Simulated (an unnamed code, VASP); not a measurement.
TiO2: VASP beside the unnamed code

```
Ti O
1.0
     4.59984    0.00000    0.00000
     0.00000    4.59984    0.00000
     0.00000    0.00000    2.95921
Ti O
2 4
Direct
  0.00000 0.00000 0.50000
  0.50000 0.50000 0.00000
  0.30432 0.30432 0.50000
  0.19568 0.80432 0.00000
  0.80432 0.19568 0.00000
  0.69568 0.69568 0.50000
```

Alike in both runs: task single point; functional r2SCAN50; k mesh 4 × 4 × 5; occupations fermi-dirac, width 0.05 eV; no spin polarisation.

```csv
,VASP,unnamed code
version,VASP 6.6.1,unnamed code
potentials or method,"VASP PAW PBE potentials, release 64 (Ti_sv, O)",unnamed-code PAW
plane-wave cutoff (eV),520,500
valence electrons in the cell,48,48
```

The unnamed code gave:

* gap on the k mesh at the Fermi level (eV): 6.81
* least direct gap on the mesh (eV): 6.82
* pressure (GPa): -11.6
* traceless stress, the component that is largest in VASP (GPa): -0.31
* rms of the force components (eV/Å): 0.159

What did VASP give for the same quantities?

gap on the k mesh at the Fermi level (eV): 6.82; least direct gap on the mesh (eV): 6.83; pressure (GPa): -10.7; traceless stress, the component that is largest in VASP (GPa): -0.01; rms of the force components (eV/Å): 0.139.

VASP's potentials were made for PBE, not for r2SCAN50. Atom by atom the forces differ by 0.020 eV/Å (rms over components).

The k mesh is coarse, so the values compare programs but aren't converged. Noted on the unnamed code's run: odd divisions of the mesh miss points on the zone boundary, where band edges often lie, so the gap on the mesh can be too wide.

Time and hardware:

- unnamed code: 43 s of wall time on 2 threads of an Intel Xeon at 2.6 GHz (Ice Lake), started by `dft run input.yaml --threads 2 --pin off --max-ram 5632MiB --backend cpu --events-out ev --progress --plain --runs-dir out`.

Each run was timed once on a host shared with other jobs, which can slow it. A run may also have computed things that aren't shown. The unnamed code was a development build. These times show the scale of the cost.
